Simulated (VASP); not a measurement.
Crystal: MgI2.

```
Mg I
1.0
     4.15664    0.00000    0.00000
    -2.07832    3.59975    0.00000
     0.00000    0.00000    6.87561
Mg I
1 2
Direct
  0.00000 0.00000 0.00000
  0.33333 0.66667 0.24257
  0.66667 0.33333 0.75743
```

Base run:

```yaml
Program: VASP 6.6.1
Functional: PBE
Potentials_or_basis: VASP PAW PBE potentials, release 64 (Mg, I)
Cutoff: 600 eV
k_mesh: 5 × 5 × 5
Occupations: gaussian, width 0.01 eV
Spin: no spin polarisation
```

Its results: band gap on the k mesh 3.58 eV (least direct gap 3.68 eV); pressure 1.1 GPa.

**Question.** The run is repeated on the same cell with these changes: k mesh from 5 × 5 × 5 to 6 × 6 × 2. What comes out?

**Answer.** Band gap on the k mesh 3.52 eV (least direct gap 3.68 eV); pressure 1.1 GPa.

Caveats: some runs use coarse meshes; spin-orbit coupling is left out, which moves the levels of the heavy elements; this functional lacks dispersion, which binds layers or chains, so the pressure and a relaxed spacing across them are unreliable.

A k mesh can miss the band edges.

Timing: of two timed runs behind this (PBE single point; inputs of 3 atoms), the shorter took 21 s of wall time and the longer 44 s, on one MPI rank of Intel Xeon (Emerald Rapids) or Intel Xeon 8481C. Launch command: `mpirun -np 1 vasp_std > vasp.out`. The hosts were shared, so the times are rough.
